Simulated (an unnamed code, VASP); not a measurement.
## Two plane-wave programs on Sr2AlPtC6N6

```xyz
16
Lattice="0.0000 5.0495 5.0495 5.0495 0.0000 5.0495 5.0495 5.0495 0.0000" Properties=species:S:1:pos:R:3 pbc="T T T"
Sr    2.5248    2.5248    2.5248
Sr    7.5743    7.5743    7.5743
Al    5.0495    5.0495    5.0495
Pt    0.0000    0.0000    0.0000
C     1.9170    5.0495    5.0495
C     5.0495    1.9170    5.0495
C     5.0495    5.0495    1.9170
C     8.1820    5.0495    5.0495
C     5.0495    8.1820    5.0495
C     5.0495    5.0495    8.1820
N     3.0870    5.0495    5.0495
N     5.0495    3.0870    5.0495
N     5.0495    5.0495    3.0870
N     7.0120    5.0495    5.0495
N     5.0495    7.0120    5.0495
N     5.0495    5.0495    7.0120
```

Alike in both runs: task relaxation of cell and atoms; functional PBE; k mesh 4 × 4 × 4; occupations gaussian, width 0.1 eV; no spin polarisation.

|  | VASP | unnamed code |
| --- | --- | --- |
| version | VASP 6.6.1 | unnamed code |
| potentials or method | VASP PAW PBE potentials, release 64 (Sr_sv, Al, Pt, C, N), cutoff 600 eV | scalar-relativistic, plane waves, PAW |
| valence electrons in the cell | 87 | 95 |

VASP gave:

| Item | Value |
| --- | --- |
| gap on the k mesh at the Fermi level, each at its own relaxed structure (eV) | none |
| relaxed volume (Å³/atom) | 19.66 |
| relaxed cell length with the largest relative difference (Å) | 7.633 |

Q: What did the unnamed code give for the same quantities?

A: gap on the k mesh at the Fermi level, each at its own relaxed structure (eV): none; relaxed volume (Å³/atom): 19.67; relaxed cell length with the largest relative difference (Å): 7.635.

A gap of «none» marks a metal or a gap that the smearing closes. VASP's potentials hold 87 valence electrons a cell and the unnamed code's 95, so a difference there can come from the potentials and not from the codes.

Neither program's run includes spin-orbit coupling. Noted on VASP's run: the standard files for N, O and F lose accuracy on very short bonds; the volume moved by over 15 %.

Cost of the runs:

|  | VASP | unnamed code |
| --- | --- | --- |
| wall time | not given | 69 s |
| run on | 1 core | 1 thread |
| processor | Intel Xeon 6975P-C (Granite Rapids) | Intel Xeon Platinum 8488C (Sapphire Rapids) |
| launch command | `mpirun -np 1 vasp_std > vasp.out` | `dft run input.yaml --threads 1 --pin off --max-ram 2560MiB --backend cpu --events-out ev --progress --plain --runs-dir out` |

Each time is that of a single run on a host shared with other jobs, which can slow it. The unnamed code's time covers its whole relaxation, of 10 steps. The unnamed code was a development build.
